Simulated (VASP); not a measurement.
Here is a VASP 6.6.1 calculation.

POSCAR

```
GaN
1.0
   -0.9444942577      1.8889885153      1.8889885153
    1.8889885153     -0.9444942577      1.8889885153
    1.8889885153      1.8889885153     -0.9444942577
Ga N
1 1
Direct
    0.0000000000      0.0000000000      0.0000000000
    0.7500000000      0.7500000000      0.7500000000
```

The input INCAR.step1:

```
SYSTEM = GaN
ALGO = Normal ; EDIFF = 1E-4
ENCUT = 520 ; GGA = PE
ISMEAR = 0 ; LASPH = .True.
LCHARG = .False. ; LREAL = .False.
LWAVE = .True. ; NBANDS = 16
NELM = 80 ; PREC = Accurate
SIGMA = 0.05
```

File INCAR.step2:

```
SYSTEM = GaN
ALGO = Normal ; EDIFF = 1E-7
ENCUT = 520 ; ISIF = 2
ISMEAR = 0 ; ISTART = 1
LASPH = .True. ; LCHARG = .False.
LMIXTAU = .True. ; LREAL = .False.
LWAVE = .False. ; METAGGA = R2SCAN
NBANDS = 16 ; NELM = 80
PREC = Accurate ; SIGMA = 0.05
```

Contents of KPOINTS:

```
k-points
0
Gamma
  12 12 12
  0 0 0
```

Potentials or basis: VASP PAW PBE potentials, release 64 (Ga_d, N).

Launch:

```sh
$ cat potpaw_PBE.64/Ga_d/POTCAR potpaw_PBE.64/N/POTCAR > POTCAR
$ cp INCAR.step1 INCAR
$ mpirun -np 1 vasp_std > vasp.out
$ cp INCAR.step2 INCAR
$ mpirun -np 1 vasp_std > vasp.out
```

Q: Predict the pressure.

A: 202.3 GPa.

Q: Estimate the band gap on the k mesh.

A: Zero (band 9 reaches 5.70 eV, above the bottom of band 10 at 5.45 eV).

Q: Predict the largest force.

A: 67.033 eV/Å.

Stress tensor (GPa, compression positive):
```
202.26 203.38 203.38
203.38 202.26 203.38
203.38 203.38 202.26
```

Caveat: the PAW data sets were made with another functional, which shifts forces and pressure a little.

Run time: the r2SCAN single point behind this (2 atoms in its input) took 2.3 min of wall time on one MPI rank of Intel Xeon Platinum 8488C (Sapphire Rapids). The host was shared with other jobs, which can slow a run.
